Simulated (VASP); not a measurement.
Wanted: the native input for a VASP 6.6.1 run.

- Task: single point
- Functional: PBEsol
- Potentials or basis: VASP PAW PBE potentials, release 64 (Mg, O)
- Cutoff: 600 eV
- k mesh: 8 × 8 × 8
- Occupations: gaussian, width 0.02 eV
- Spin: no spin polarisation
- Dipole correction: no
- Further INCAR settings: ALGO = Normal; EDIFF = 1e-06; NBANDS = 11

The structure of MgO lies in POSCAR:

```
MgO
1.0
    0.0000000000      2.0863043003      2.0863043003
    2.0863043003      0.0000000000      2.0863043003
    2.0863043003      2.0863043003      0.0000000000
Mg O
1 1
Direct
    0.0000000000      0.0000000000      0.0000000000
    0.5000000000      0.5000000000      0.5000000000
```

This cell differs from its parent crystal: strained cell.

One way to write it, as run:

INCAR

```
SYSTEM = MgO
ALGO = Normal
EDIFF = 1E-6
ENCUT = 600
GGA = PS
GGA_COMPAT = .FALSE.
ISIF = 2
ISMEAR = 0
LASPH = .TRUE.
LCHARG = .FALSE.
LREAL = .FALSE.
LWAVE = .FALSE.
NBANDS = 11
NELM = 120
PREC = Accurate
SIGMA = 0.02
```

KPOINTS

```
k-points
0
G
  8 8 8
  0 0 0
```

Potentials or basis: VASP PAW PBE potentials, release 64 (Mg, O).

The run is started by

```bash
$ cat potpaw_PBE.64/Mg/POTCAR potpaw_PBE.64/O/POTCAR > POTCAR
$ mpirun -np 1 vasp_std > vasp.out
```

It gave:

```json
{"Pressure": "4.3 GPa", "Band gap on the k mesh": "4.91 eV"}
```

Caveat: the cell differs from its parent crystal (strained cell); the cell stands under pressure; the PAW data sets were made with another functional, which shifts forces and pressure a little.

It took 13 s on 1 thread of Intel Xeon 8481C (shared host), peak memory 0.14 GiB.
